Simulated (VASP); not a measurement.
# Sc3B2N (C2/m) in VASP: relaxation of cell and atoms with PBE

Aim: the relaxation of cell and atoms of Sc3B2N with PBE.

All numbers are computed with VASP 6.6.1; they aren't measurements. Logs are shortened: lines on timing, memory, paths and dates and some standing lists are left out, and cuts for length are marked.

**1. The cell of the first run**

The structure is monoclinic, space group C2/m (No. 12). The conventional cell has a = 4.963 Å, b = 7.112 Å, c = 5.780 Å, α = 90.00°, β = 115.01°, γ = 90.00°. Sc (site symmetry 2) has 1 B at 1.52 Å and 1 Sc at 2.03 Å within 2.1 Å. Within 2.7 Å of Sc (site symmetry 2/m) lie 2 Sc at 2.03 Å and 2 B at 2.48 Å. B (site symmetry 2/m) has 2 N at 2.48 Å and 2 B at 2.89 Å and 6 Sc at 2.91 to 3.27 Å within 3.3 Å. B (site symmetry 2/m) has 2 Sc at 1.52 Å within 2.0 Å. Within 3.3 Å of N (site symmetry 2/m) lie 4 B at 2.48 to 2.91 Å and 6 Sc at 2.89 to 3.28 Å.

The cell was generated, and may not be a known phase.

**2. Relaxation of cell and atoms, PBE**

The input, INCAR:

```
SYSTEM = Sc3B2N
PREC = Accurate
ENCUT = 600
EDIFF = 1E-7
ISMEAR = 0
SIGMA = 0.15
LREAL = .FALSE.
LASPH = .TRUE.
NELM = 120
ALGO = Normal
ISIF = 3
LWAVE = .FALSE.
LCHARG = .FALSE.
GGA = PE
IBRION = 2
NSW = 36
EDIFFG = -0.08
GGA_COMPAT = .FALSE.
NELMIN = 4
```

The input, KPOINTS:

```
Automatic mesh
0
G
  3 3 2
  0 0 0
```

The input, POSCAR:

```
Sc3B2N
1.0
    2.4812868700     -3.5557806400      0.0000000000
    2.4812868700      3.5557806400      0.0000000000
   -2.4438566400      0.0000000000      5.2384226000
Sc B N
3 2 1
Direct
    0.7141844900      0.2858155100      0.0000000000
    0.2858155100      0.7141844900      0.0000000000
    0.0000000000      0.0000000000      0.0000000000
    0.5000000000      0.5000000000      0.5000000000
    0.5000000000      0.5000000000      0.0000000000
    0.0000000000      0.0000000000      0.5000000000
```

Potentials or basis: VASP PAW PBE potentials, release 64 (Sc_sv, B, N).

On the command line:

```sh
> cat potpaw_PBE.64/Sc_sv/POTCAR potpaw_PBE.64/B/POTCAR potpaw_PBE.64/N/POTCAR > POTCAR
> mpirun -np 1 vasp_std > vasp.out
```

OUTCAR:

```text
SYSTEM = Sc3B2N
   PREC = Accurate
   ENCUT = 600
   EDIFF = 1E-7
   ISMEAR = 0
   LREAL = .FALSE.
   LASPH = .TRUE.
   NELM = 120
   ISIF = 3
   GGA = PE
   IBRION = 2
   NSW = 36
   EDIFFG = -0.08
   NELMIN = 4

 ion  position               nearest neighbor table
   1  0.714  0.286  0.000-   5 1.52   3 2.03   2 2.53   2 2.53   3 2.91   3 2.91   2 3.05
   2  0.286  0.714  0.000-   5 1.52   3 2.03   1 2.53   1 2.53   3 2.91   3 2.91   1 3.05
   3  0.000  0.000  0.000-   1 2.03   2 2.03   5 2.48   5 2.48   1 2.91   1 2.91   2 2.91   2 2.91

   4  0.500  0.500  0.500-
   5  0.500  0.500  0.000-   1 1.52   2 1.52   3 2.48   3 2.48
   6  0.000  0.000  0.500-

  LATTYP: Found a base centered monoclinic cell.
 ALAT       =     4.9625737400
 B/A-ratio  =     1.4330389134
 C/A-ratio  =     1.1648072219
 COS(beta)  =    -0.4227802568

  Lattice vectors:

 A1 = (   2.4812868700,  -3.5557806400,   0.0000000000)
 A2 = (   2.4812868700,   3.5557806400,   0.0000000000)
 A3 = (  -2.4438566400,   0.0000000000,   5.2384226000)

Analysis of symmetry for initial positions (statically):
=====================================================================
 Subroutine PRICEL returns:
 Original cell was already a primitive cell.

 Routine SETGRP: Setting up the symmetry group for a
 base centered monoclinic supercell.

 Subroutine GETGRP returns: Found  4 space group operations
 (whereof  4 operations were pure point group operations)
 out of a pool of  4 trial point group operations.

The static configuration has the point symmetry C_2h.

Analysis of symmetry for dynamics (positions and initial velocities):
=====================================================================
 Subroutine PRICEL returns:
 Original cell was already a primitive cell.

 Routine SETGRP: Setting up the symmetry group for a
 base centered monoclinic supercell.

 Subroutine GETGRP returns: Found  4 space group operations
 (whereof  4 operations were pure point group operations)
 out of a pool of  4 trial point group operations.

The dynamic configuration has the point symmetry C_2h.

 Subroutine INISYM returns: Found  4 space group operations
 (whereof  4 operations are pure point group operations),
 and found     1 'primitive' translations

----------------------------------------------------------------------------------------

                                     Primitive cell

  volume of cell :      92.4363

  direct lattice vectors                    reciprocal lattice vectors
     2.481286870 -3.555780640  0.000000000     0.201508341 -0.140616098  0.094008738
     2.481286870  3.555780640  0.000000000     0.201508341  0.140616098  0.094008738
    -2.443856640  0.000000000  5.238422600     0.000000000  0.000000000  0.190897161

  length of vectors
     4.335938248  4.335938248  5.780441732     0.263089607  0.263089607  0.190897161

  position of ions in fractional coordinates (direct lattice)
     0.714184490  0.285815510  0.000000000
     0.285815510  0.714184490  0.000000000
     0.000000000  0.000000000  0.000000000
     0.500000000  0.500000000  0.500000000
     0.500000000  0.500000000  0.000000000
     0.000000000  0.000000000  0.500000000

  ion indices of the primitive-cell ions
   primitive index   ion index
                 1           1
                 2           2
                 3           3
                 4           4
                 5           5
                 6           6

----------------------------------------------------------------------------------------

 KPOINTS: Automatic mesh

Automatic generation of k-mesh.
 Grid dimensions read from file:
 generate k-points for:    3    3    2

 Generating k-lattice:

  Cartesian coordinates                     Fractional coordinates (reciprocal lattice)
     0.067169447 -0.046872033  0.031336246     0.333333333  0.000000000  0.000000000
     0.067169447  0.046872033  0.031336246     0.000000000  0.333333333  0.000000000
     0.000000000  0.000000000  0.095448580     0.000000000  0.000000000  0.500000000

  Length of vectors
     0.087696536  0.087696536  0.095448580

  Shift w.r.t. Gamma in fractional coordinates (k-lattice)
     0.000000000  0.000000000  0.000000000

 Subroutine IBZKPT returns following result:
 ===========================================

 Found      8 irreducible k-points:

 Following reciprocal coordinates:
            Coordinates               Weight
  0.000000  0.000000  0.000000      1.000000
  0.333333  0.000000 -0.000000      4.000000
  0.333333  0.333333 -0.000000      2.000000
 -0.333333  0.333333  0.000000      2.000000
  0.000000  0.000000  0.500000      1.000000
  0.333333  0.000000  0.500000      4.000000
  0.333333  0.333333  0.500000      2.000000
 -0.333333  0.333333  0.500000      2.000000
   k-points           NKPTS =      8   k-points in BZ     NKDIM =      8   number of bands    NBANDS=     26
   number of dos      NEDOS =    301   number of ions     NIONS =      6
   total plane-waves  NPLWV =  62208
   dimension x,y,z NGX =    36 NGY =   36 NGZ =   48
   dimension x,y,z NGXF=    72 NGYF=   72 NGZF=   96
   ions per type =               3   2   1
   NGX,Y,Z   is equivalent  to a cutoff of  13.80, 13.80, 13.80 a.u.
   NGXF,Y,Z  is equivalent  to a cutoff of  27.61, 27.61, 27.61 a.u.
 SYSTEM =  Sc3B2N
   PREC   = accura    normal or accurate (medium, high low for compatibility)
   ISTART =      0    job   : 0-new  1-cont  2-samecut
   ICHARG =      2    charge: 1-file 2-atom 10-const
   ISPIN  =      1    spin polarized calculation?
   LNONCOLLINEAR =      F non collinear calculations
   LSORBIT =      F    spin-orbit coupling
   LASPH  =      T    aspherical Exc in radial PAW
   ENCUT  =  600.0 eV  44.10 Ry    6.64 a.u.   8.66  8.66 11.54*2*pi/ulx,y,z
   NELM   =    120;   NELMIN=  4; NELMDL= -5     # of ELM steps
   EDIFF  = 0.1E-06   stopping-criterion for ELM
   LREAL  =      F    real-space projection
   EDIFFG = -.8E-01   stopping-criterion for IOM
   NSW    =     36    number of steps for IOM
   IBRION =      2    ionic relax: 0-MD 1-quasi-New 2-CG
   NFREE  =      1    steps in history (QN), initial steepest desc. (CG)
   ISIF   =      3    stress and relaxation
   ISYM   =      2    0-nonsym 1-usesym 2-fastsym
   POTIM  = 0.5000    time-step for ionic-motion
   TEBEG  =    0.0;   TEEND  =   0.0 temperature during run
   PSTRESS=    0.0 pullay stress
   NELECT =      44.0000    total number of electrons
   NUPDOWN=      -1.0000    fix difference up-down
   EMIN   =  10.00;   EMAX   =-10.00  energy-range for DOS
   EFERMI =   0.00;   METHOD = LEGACY
   ISMEAR =     0;   SIGMA  =   0.15  broadening in eV -4-tet -1-fermi 0-gaus
   EFERMI_NEDOS =   21; number of points for ismear=-14 and -15
   IALGO  =     38    algorithm
   IMIX   =      4    mixing-type and parameters
     AMIX     =   0.40;   BMIX     =  1.00
     AMIX_MAG =   1.60;   BMIX_MAG =  1.00
  volume/ion in A,a.u.               =      15.41       103.97
  Fermi-wavevector in a.u.,A,eV,Ry     =   1.278238  2.415519 22.230439  1.633891
  Thomas-Fermi vector in A             =   2.410792
   LORBIT       =      0    0 simple, 1 ext, 2 COOP (PROOUT), +10 PAW based schemes
   GGA     = PE    functional components
   LHFCALC =     F    Hartree Fock is set to
   AEXX    =    0.0000 exact exchange contribution
   IVDW    =     0    specifies the selected vdW correction
   LEPSILON=     F    determine dielectric tensor
   LRPA    =     F    only Hartree local field effects (RPA)
 conjugate gradient relaxation of ions
 non-spin polarized calculation
 Gauss-broadening in eV      SIGMA  =   0.15
  energy-cutoff  :      600.00
  volume of cell :       92.44
 maximum number of plane-waves:      3092
 NGX is ok and might be reduce to    36

--------------------------------------- Ionic step        1  -------------------------------------------

 number of electron      43.9999998 magnetization

 Free energy of the ion-electron system (eV)
  ---------------------------------------------------
  ext. energy  EPLUGINS =         0.00000000
  ---------------------------------------------------
  free energy    TOTEN  =       -17.52890568 eV

  energy without entropy =      -17.44730233  energy(sigma->0) =      -17.48810400

------------------------ aborting loop because EDIFF is reached ----------------------------------------

  FORCE on cell =-STRESS in cart. coord.  units (eV):
  Direction    XX          YY          ZZ          XY          YZ          ZX
  --------------------------------------------------------------------------------------
  -------------------------------------------------------------------------------------
  Total        7.0977708     69.7121348    -15.6777586      0.0000000      0.0000000      0.8518850
  in kB      123.0240689   1208.3047967   -271.7390730      0.0000000      0.0000000     14.7655325
  external PRESSURE =     353.1965975 kB  Pullay stress =       0.0000000 kB
[... 101 lines left out ...]
  FREE ENERGIE OF THE ION-ELECTRON SYSTEM (eV)
  ---------------------------------------------------
  free  energy   TOTEN  =       -28.3191571902 eV

  energy  without entropy=      -28.2495156902  energy(sigma->0) =      -28.28433644

 E-fermi :   2.2899     XC(G=0):  -9.1794

 val. band max:        2.2616977788   @ k =   0.3333   0.3333  -0.0000
 cond. band min:       2.3377736477   @ k =  -0.3333   0.3333   0.5000
 fundamental gap:      0.0760758689
 Fermi energy:         2.2899481211

 k-point     1 :       0.0000    0.0000    0.0000
  band No.  band energies     occupation
      1     -47.4208      2.00000
      2     -47.0699      2.00000
      3     -46.5023      2.00000
      4     -27.2178      2.00000
      5     -26.5244      2.00000
      6     -26.0619      2.00000
[... 221 lines left out ...]
     25       3.1703      0.00000
     26       3.2745      0.00000

 E-fermi :   3.5238     XC(G=0):  -9.9234

 val. band max:        3.5027368937   @ k =   0.0000   0.0000   0.0000
 cond. band min:       3.5386652307   @ k =   0.3333   0.3333  -0.0000
 fundamental gap:      0.0359283369
 Fermi energy:         3.5238242207

 k-point     1 :       0.0000    0.0000    0.0000
  band No.  band energies     occupation
      1     -45.9998      2.00000
      2     -45.9671      2.00000
      3     -45.0983      2.00000
      4     -24.8606      2.00000
      5     -24.6902      2.00000
      6     -24.6392      2.00000
[... 221 lines left out ...]
     25       4.1620      0.00000
     26       4.3392      0.00000

[... ionic steps 4 to 19 ...]

--------------------------------------- Ionic step       20  -------------------------------------------

 number of electron      43.9999993 magnetization

------------------------ aborting loop because EDIFF is reached ----------------------------------------
[... 75 lines left out ...]
--------------------------------------- Ionic step       22  -------------------------------------------

 number of electron      43.9999995 magnetization

 Free energy of the ion-electron system (eV)
  ---------------------------------------------------
  ext. energy  EPLUGINS =         0.00000000
  ---------------------------------------------------
  free energy    TOTEN  =       -37.02545498 eV

  energy without entropy =      -36.96588006  energy(sigma->0) =      -36.99566752

 E-fermi :   3.7960     XC(G=0): -10.0934

 val. band max:        3.7826317810   @ k =   0.0000   0.0000   0.0000
 cond. band min:       3.8324883066   @ k =   0.3333   0.0000   0.5000
 fundamental gap:      0.0498565256
 Fermi energy:         3.7960419085

 k-point     1 :       0.0000    0.0000    0.0000
  band No.  band energies     occupation
      1     -45.6617      2.00000
      2     -45.6221      2.00000
      3     -44.7025      2.00000
      4     -24.5306      2.00000
      5     -24.3360      2.00000
      6     -24.3178      2.00000
[... 254 lines left out ...]
  FREE ENERGIE OF THE ION-ELECTRON SYSTEM (eV)
  ---------------------------------------------------
  free  energy   TOTEN  =       -37.0254549750 eV

  energy  without entropy=      -36.9658800562  energy(sigma->0) =      -36.99566752

 reached required accuracy - stopping structural energy minimisation
```

Run time: 11 min. Hardware: 1 thread of Intel Xeon 8481C, shared host; peak memory 0.26 GiB.

What came out:

- Free energy: -37.0255 eV
- Relaxed volume: 16.60 Å³/atom
- Relaxed cell: a = 6.227 Å, b = 6.227 Å, c = 3.856 Å, α = 107.69°, β = 107.69°, γ = 121.59°
- Space group after relaxing (to 0.1 Å): C2/m (No. 12)
- Pressure after relaxing: 0.2 GPa
- Largest force after relaxing: 0.034 eV/Å
- Band gap on the k mesh: zero (bands 22 and 23 overlap by 0.25 eV)

Forces on the atoms (eV/Å):
```
Sc   0.000  0.034  0.000
Sc   0.000 -0.034  0.000
Sc   0.000  0.000  0.000
B    0.000  0.000  0.000
B    0.000  0.000  0.000
N    0.000  0.000  0.000
```

Stress tensor (GPa, compression positive):
```
 0.11  0.00 -0.14
 0.00  0.38  0.00
-0.14  0.00  0.06
```

Final structure:
```yaml
crystal:
  lattice:
    - [3.03358, -5.43514, 0.16719]
    - [3.03358, 5.43514, 0.16719]
    - [-2.56357, 0.00000, 2.87979]
  atoms:
    - { symbol: Sc, position: [0.69741, 0.30259, 0.00000] }
    - { symbol: Sc, position: [0.30259, 0.69741, 0.00000] }
    - { symbol: Sc, position: [0.00000, 0.00000, 0.00000] }
    - { symbol: B, position: [0.50000, 0.50000, 0.50000] }
    - { symbol: B, position: [0.50000, 0.50000, 0.00000] }
    - { symbol: N, position: [0.00000, 0.00000, 0.50000] }
```

Levels at points of the mesh, in eV from the Fermi level:
| k point | band 19 | band 20 | band 21 | band 22 | band 23 | band 24 | band 25 | band 26 |
| --- | --- | --- | --- | --- | --- | --- | --- | --- |
| (0.00, 0.00, 0.00) | -1.79 | -0.32 | -0.26 | -0.01 | 0.88 | 0.99 | 1.32 | 1.68 |
| (0.00, 0.00, 0.50) | -1.69 | -1.32 | -1.19 | -0.02 | 0.10 | 0.34 | 0.52 | 0.95 |

Caveat: the k points lie up to 0.86 Å⁻¹ apart in the final cell, too coarse for converged energies, forces and pressures; a cell axis changed by over 15 % at a fixed basis, so the end point is rough; the relaxation stopped at a loose force limit of 0.08 eV/Å, so its end isn't a converged minimum.

The gap in the log of VASP goes by the Fermi energy; the results here count the filled bands.